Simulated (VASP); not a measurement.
# CsH5 (P-6m2) in VASP: relaxation of cell and atoms with PBE

Aim: the relaxation of cell and atoms of CsH5 with PBE.

All numbers are computed with VASP 6.6.1; they aren't measurements. Logs are shortened: lines on timing, memory, paths and dates and some standing lists are left out, and cuts for length are marked.

## (1) The cell of the first run

The structure is hexagonal, space group P-6m2 (No. 187). The conventional cell has a = 4.480 Å, b = 4.480 Å, c = 4.603 Å, α = 90.00°, β = 90.00°, γ = 120.00°. Within 3.5 Å of Cs (site symmetry -6m2) lie 21 H at 2.59 to 3.46 Å. H (site symmetry mm2) has 2 H at 1.02 Å within 1.4 Å. Within 2.6 Å of H (site symmetry -6m2) lie 3 H at 2.00 Å. Within 3.1 Å of H (site symmetry -6m2) lie 6 H at 2.38 Å and 3 Cs at 2.59 Å.

The cell was generated, and may not be a known phase.

## (2) Relaxation of cell and atoms, PBE

INCAR

```
SYSTEM = CsH5
PREC     = Accurate       ! precision mode
ENCUT    = 1230           ! plane-wave cutoff, eV
EDIFF    = 1E-7           ! SCF threshold, eV
ISMEAR   = 0              ! smearing method
SIGMA    = 0.1            ! smearing width, eV
LREAL    = .False.        ! projectors in reciprocal space
LASPH    = .True.         ! aspherical terms in the spheres
NELM     = 120            ! most SCF steps
ALGO     = Normal         ! electronic algorithm
ISIF     = 3              ! what is computed and relaxed
LWAVE    = .False.        ! write WAVECAR
LCHARG   = .False.        ! write CHGCAR
GGA      = PE             ! functional
IBRION   = 2              ! ionic algorithm
NSW      = 90             ! ionic steps
EDIFFG   = -0.04          ! ionic threshold
GGA_COMPAT= .False.      
NELMIN   = 4
```

KPOINTS

```
Automatic mesh
0
Gamma
  6 6 4
  0 0 0
```

POSCAR

```
CsH5
1.0
    4.4802746000      0.0000000000      0.0000000000
   -2.2401373000      3.8800316200      0.0000000000
    0.0000000000      0.0000000000      4.6029882900
Cs H
1 5
Direct
    0.3333333300      0.6666666700      0.0000000000
    0.7424639900      0.2575360100      0.5000000000
    0.7424639900      0.4849279900      0.5000000000
    0.5150720100      0.2575360100      0.5000000000
    0.0000000000      0.0000000000      0.5000000000
    0.6666666700      0.3333333300      0.0000000000
```

Potentials or basis: VASP PAW PBE potentials, release 64 (Cs_sv, H_h).

The run is started by

```
cat potpaw_PBE.64/Cs_sv/POTCAR potpaw_PBE.64/H_h/POTCAR > POTCAR
mpirun -np 1 vasp_std > vasp.out
```

OUTCAR:

```text
SYSTEM = CsH5
   PREC = Accurate
   ENCUT = 1230
   EDIFF = 1E-7
   ISMEAR = 0
   LREAL = .False.
   LASPH = .True.
   NELM = 120
   ISIF = 3
   GGA = PE
   IBRION = 2
   NSW = 90
   EDIFFG = -0.04
   NELMIN = 4

 ion  position               nearest neighbor table
   1  0.333  0.667  0.000-
   2  0.742  0.258  0.500-
   3  0.742  0.485  0.500-
   4  0.515  0.258  0.500-
   5  0.000  0.000  0.500-
   6  0.667  0.333  0.000-

  LATTYP: Found a hexagonal cell.
 ALAT       =     4.4802746000
 C/A-ratio  =     1.0273897698

  Lattice vectors:

 A1 = (   4.4802746000,   0.0000000000,   0.0000000000)
 A2 = (  -2.2401373000,   3.8800316200,   0.0000000000)
 A3 = (   0.0000000000,   0.0000000000,   4.6029882900)

Analysis of symmetry for initial positions (statically):
=====================================================================
 Subroutine PRICEL returns:
 Original cell was already a primitive cell.

 Routine SETGRP: Setting up the symmetry group for a
 hexagonal supercell.

 Subroutine GETGRP returns: Found 12 space group operations
 (whereof 12 operations were pure point group operations)
 out of a pool of 24 trial point group operations.

The static configuration has the point symmetry D_3h.

Analysis of symmetry for dynamics (positions and initial velocities):
=====================================================================
 Subroutine PRICEL returns:
 Original cell was already a primitive cell.

 Routine SETGRP: Setting up the symmetry group for a
 hexagonal supercell.

 Subroutine GETGRP returns: Found 12 space group operations
 (whereof 12 operations were pure point group operations)
 out of a pool of 24 trial point group operations.

The dynamic configuration has the point symmetry D_3h.

 Subroutine INISYM returns: Found 12 space group operations
 (whereof 12 operations are pure point group operations),
 and found     1 'primitive' translations

----------------------------------------------------------------------------------------

                                     Primitive cell

  volume of cell :      80.0165

  direct lattice vectors                    reciprocal lattice vectors
     4.480274600  0.000000000  0.000000000     0.223200605  0.128864929  0.000000000
    -2.240137300  3.880031620  0.000000000     0.000000000  0.257729858  0.000000000
     0.000000000  0.000000000  4.602988290     0.000000000  0.000000000  0.217250172

  length of vectors
     4.480274600  4.480274600  4.602988290     0.257729858  0.257729858  0.217250172

  position of ions in fractional coordinates (direct lattice)
     0.333333330  0.666666670  0.000000000
     0.742463990  0.257536010  0.500000000
     0.742463990  0.484927990  0.500000000
     0.515072010  0.257536010  0.500000000
     0.000000000  0.000000000  0.500000000
     0.666666670  0.333333330  0.000000000

  ion indices of the primitive-cell ions
   primitive index   ion index
                 1           1
                 2           2
                 3           3
                 4           4
                 5           5
                 6           6

----------------------------------------------------------------------------------------

 KPOINTS: Automatic mesh

Automatic generation of k-mesh.
 Grid dimensions read from file:
 generate k-points for:    6    6    4

 Generating k-lattice:

  Cartesian coordinates                     Fractional coordinates (reciprocal lattice)
     0.037200101  0.021477488  0.000000000     0.166666667  0.000000000  0.000000000
     0.000000000  0.042954976  0.000000000     0.000000000  0.166666667  0.000000000
     0.000000000  0.000000000  0.054312543     0.000000000  0.000000000  0.250000000

  Length of vectors
     0.042954976  0.042954976  0.054312543

  Shift w.r.t. Gamma in fractional coordinates (k-lattice)
     0.000000000  0.000000000  0.000000000

 Subroutine IBZKPT returns following result:
 ===========================================

 Found     21 irreducible k-points:

 Following reciprocal coordinates:
            Coordinates               Weight
  0.000000  0.000000  0.000000      1.000000
  0.166667  0.000000  0.000000      6.000000
  0.333333  0.000000  0.000000      6.000000
  0.500000  0.000000  0.000000      3.000000
  0.166667  0.166667  0.000000      6.000000
  0.333333  0.166667  0.000000     12.000000
[... 13 lines left out ...]
  0.333333  0.166667  0.500000     12.000000
  0.333333  0.333333  0.500000      2.000000
   k-points           NKPTS =     21   k-points in BZ     NKDIM =     21   number of bands    NBANDS=     11
   number of dos      NEDOS =    301   number of ions     NIONS =      6
   total plane-waves  NPLWV = 157464
   dimension x,y,z NGX =    54 NGY =   54 NGZ =   54
   dimension x,y,z NGXF=   108 NGYF=  108 NGZF=  108
   ions per type =               1   5
   NGX,Y,Z   is equivalent  to a cutoff of  20.04, 20.04, 19.50 a.u.
   NGXF,Y,Z  is equivalent  to a cutoff of  40.07, 40.07, 39.01 a.u.
 SYSTEM =  CsH5
   PREC   = accura    normal or accurate (medium, high low for compatibility)
   ISTART =      0    job   : 0-new  1-cont  2-samecut
   ICHARG =      2    charge: 1-file 2-atom 10-const
   ISPIN  =      1    spin polarized calculation?
   LNONCOLLINEAR =      F non collinear calculations
   LSORBIT =      F    spin-orbit coupling
   LASPH  =      T    aspherical Exc in radial PAW
   ENCUT  = 1230.0 eV  90.40 Ry    9.51 a.u.  12.81 12.81 13.16*2*pi/ulx,y,z
   NELM   =    120;   NELMIN=  4; NELMDL= -5     # of ELM steps
   EDIFF  = 0.1E-06   stopping-criterion for ELM
   LREAL  =      F    real-space projection
   EDIFFG = -.4E-01   stopping-criterion for IOM
   NSW    =     90    number of steps for IOM
   IBRION =      2    ionic relax: 0-MD 1-quasi-New 2-CG
   NFREE  =      1    steps in history (QN), initial steepest desc. (CG)
   ISIF   =      3    stress and relaxation
   ISYM   =      2    0-nonsym 1-usesym 2-fastsym
   POTIM  = 0.5000    time-step for ionic-motion
   TEBEG  =    0.0;   TEEND  =   0.0 temperature during run
   PSTRESS=    0.0 pullay stress
   NELECT =      14.0000    total number of electrons
   NUPDOWN=      -1.0000    fix difference up-down
   EMIN   =  10.00;   EMAX   =-10.00  energy-range for DOS
   EFERMI =   0.00;   METHOD = LEGACY
   ISMEAR =     0;   SIGMA  =   0.10  broadening in eV -4-tet -1-fermi 0-gaus
   EFERMI_NEDOS =   21; number of points for ismear=-14 and -15
   IALGO  =     38    algorithm
   IMIX   =      4    mixing-type and parameters
     AMIX     =   0.40;   BMIX     =  1.00
     AMIX_MAG =   1.60;   BMIX_MAG =  1.00
  volume/ion in A,a.u.               =      13.34        90.00
  Fermi-wavevector in a.u.,A,eV,Ry     =   0.915639  1.730307 11.407052  0.838395
  Thomas-Fermi vector in A             =   2.040403
   LORBIT       =      0    0 simple, 1 ext, 2 COOP (PROOUT), +10 PAW based schemes
   GGA     = PE    functional components
   LHFCALC =     F    Hartree Fock is set to
   AEXX    =    0.0000 exact exchange contribution
   IVDW    =     0    specifies the selected vdW correction
   LEPSILON=     F    determine dielectric tensor
   LRPA    =     F    only Hartree local field effects (RPA)
 conjugate gradient relaxation of ions
 non-spin polarized calculation
 Gauss-broadening in eV      SIGMA  =   0.10
  energy-cutoff  :     1230.00
  volume of cell :       80.02
 maximum number of plane-waves:      7896
 NGX is ok and might be reduce to    54

--------------------------------------- Ionic step        1  -------------------------------------------

 number of electron      14.0000000 magnetization

 Free energy of the ion-electron system (eV)
  ---------------------------------------------------
  ext. energy  EPLUGINS =         0.00000000
  ---------------------------------------------------
  free energy    TOTEN  =       -13.62653093 eV

  energy without entropy =      -13.62519383  energy(sigma->0) =      -13.62586238

------------------------ aborting loop because EDIFF is reached ----------------------------------------

  FORCE on cell =-STRESS in cart. coord.  units (eV):
  Direction    XX          YY          ZZ          XY          YZ          ZX
  --------------------------------------------------------------------------------------
  -------------------------------------------------------------------------------------
  Total       -0.7273851     -0.7273851      1.6031269      0.0000000      0.0000000      0.0000000
  in kB      -14.5644886    -14.5644886     32.0995335      0.0000000      0.0000000      0.0000000
  external PRESSURE =       0.9901854 kB  Pullay stress =       0.0000000 kB
[... 101 lines left out ...]
  FREE ENERGIE OF THE ION-ELECTRON SYSTEM (eV)
  ---------------------------------------------------
  free  energy   TOTEN  =       -13.6938699288 eV

  energy  without entropy=      -13.6924924889  energy(sigma->0) =      -13.69318121

[... ionic steps 4 to 8 ...]

--------------------------------------- Ionic step        9  -------------------------------------------

 number of electron      14.0000000 magnetization

------------------------ aborting loop because EDIFF is reached ----------------------------------------

  FORCE on cell =-STRESS in cart. coord.  units (eV):
  Direction    XX          YY          ZZ          XY          YZ          ZX
  --------------------------------------------------------------------------------------
  -------------------------------------------------------------------------------------
  Total        0.1095265      0.1095265      0.0611449      0.0000000      0.0000000     -0.0000000
  in kB        1.8831542      1.8831542      1.0512996      0.0000000      0.0000000     -0.0000000
  external PRESSURE =       1.6058693 kB  Pullay stress =       0.0000000 kB
[... 65 lines left out ...]
  energy  without entropy=      -13.7821044727  energy(sigma->0) =      -13.78297837

--------------------------------------- Ionic step       11  -------------------------------------------

 number of electron      14.0000000 magnetization

 Free energy of the ion-electron system (eV)
  ---------------------------------------------------
  ext. energy  EPLUGINS =         0.00000000
  ---------------------------------------------------
  free energy    TOTEN  =       -13.78644899 eV

  energy without entropy =      -13.78464105  energy(sigma->0) =      -13.78554502

 E-fermi :   0.1867     XC(G=0):  -7.2386

 val. band max:        0.0976369360   @ k =   0.3333   0.3333   0.0000
 cond. band min:       0.2241638540   @ k =   0.3333   0.3333   0.0000
 fundamental gap:      0.1265269179
 Fermi energy:         0.1866674287

 k-point     1 :       0.0000    0.0000    0.0000
  band No.  band energies     occupation
      1     -21.0119      2.00000
      2     -12.4466      2.00000
      3      -8.1275      2.00000
      4      -7.4898      2.00000
      5      -7.4898      2.00000
      6      -1.9347      2.00000
      7      -0.8907      2.00000
      8       1.6859      0.00000
      9       1.6859      0.00000
     10       4.2258      0.00000
     11       4.9477      0.00000
[... 311 lines left out ...]
  FREE ENERGIE OF THE ION-ELECTRON SYSTEM (eV)
  ---------------------------------------------------
  free  energy   TOTEN  =       -13.7864489854 eV

  energy  without entropy=      -13.7846410484  energy(sigma->0) =      -13.78554502

 reached required accuracy - stopping structural energy minimisation
```

Wall time 5.8 min (1 thread of Intel Xeon 6975P-C (Granite Rapids), shared host); peak memory 0.47 GiB.

Results:

```yaml
Free_energy: -13.7864 eV
Relaxed_volume: 15.54 Å³/atom
Relaxed_cell: a = 4.464 Å, b = 4.464 Å, c = 5.405 Å, α = 90.00°, β = 90.00°, γ = 120.00°
Space_group_after_relaxing_to_0.1_Å: P-6m2 (No. 187)
Energy_gained_by_relaxing: 26.7 meV/atom
Ionic_steps: 11
Pressure_after_relaxing: 0.0 GPa
Largest_force_after_relaxing: 0.014 eV/Å
Band_gap_on_the_k_mesh: 0.13 eV
```

Forces on the atoms (eV/Å):
```
Cs   0.000  0.000  0.000
H   -0.012  0.007  0.000
H    0.000 -0.014  0.000
H    0.012  0.007  0.000
H    0.000  0.000  0.000
H    0.000  0.000  0.000
```

The path:
```
step  energy change (eV)  largest force (eV/Å)  pressure (GPa)  volume (Å³)
   1              0.0000                0.7823            0.10        80.02
   2             -0.0671                0.0363            1.41        80.10
   3             -0.0673                0.1034            1.50        80.11
   4             -0.0852                0.0964            1.24        81.60
   5             -0.1232                0.0747            0.54        86.16
   6             -0.1438                0.0334           -0.48        95.64
   7             -0.1445                0.0387           -0.37        94.36
   8             -0.1518                0.0723           -0.18        93.98
   9             -0.1584                0.1387            0.16        93.18
  10             -0.1573                0.1994           -0.18        93.38
  11             -0.1599                0.0137            0.00        93.27
```

Final structure:
```cif
data_structure
_symmetry_space_group_name_H-M 'P 1'
_symmetry_Int_Tables_number 1
_cell_length_a 4.4637
_cell_length_b 4.4637
_cell_length_c 5.4052
_cell_angle_alpha 90.000
_cell_angle_beta 90.000
_cell_angle_gamma 120.000
_cell_volume 93.27
loop_
_atom_site_label
_atom_site_type_symbol
_atom_site_fract_x
_atom_site_fract_y
_atom_site_fract_z
_atom_site_occupancy
Cs1 Cs 0.33333 0.66667 0.00000 1
H1 H 0.73849 0.26151 0.50000 1
H2 H 0.73849 0.47697 0.50000 1
H3 H 0.52303 0.26151 0.50000 1
H4 H 0.00000 0.00000 0.50000 1
H5 H 0.66667 0.33333 0.00000 1
```

Levels at points of the mesh, in eV from the valence-band top:
```csv
k point,band 4,band 5,band 6,band 7,band 8,band 9,band 10,band 11
"(0.00, 0.00, 0.00)",-7.59,-7.59,-2.03,-0.99,1.59,1.59,4.13,4.85
"(0.50, 0.00, 0.00)",-8.10,-7.76,-3.03,-0.18,1.29,2.02,3.00,5.49
"(0.00, 0.00, 0.50)",-7.58,-7.58,-1.61,-1.53,1.69,1.69,4.22,5.24
"(0.50, 0.00, 0.50)",-8.21,-7.74,-2.98,-0.49,1.00,2.86,4.29,4.96
```

Caveat: the volume moved by over 15 % at a fixed basis, so the end points are rough; spin-orbit coupling is left out, which moves the levels of the heavy elements.
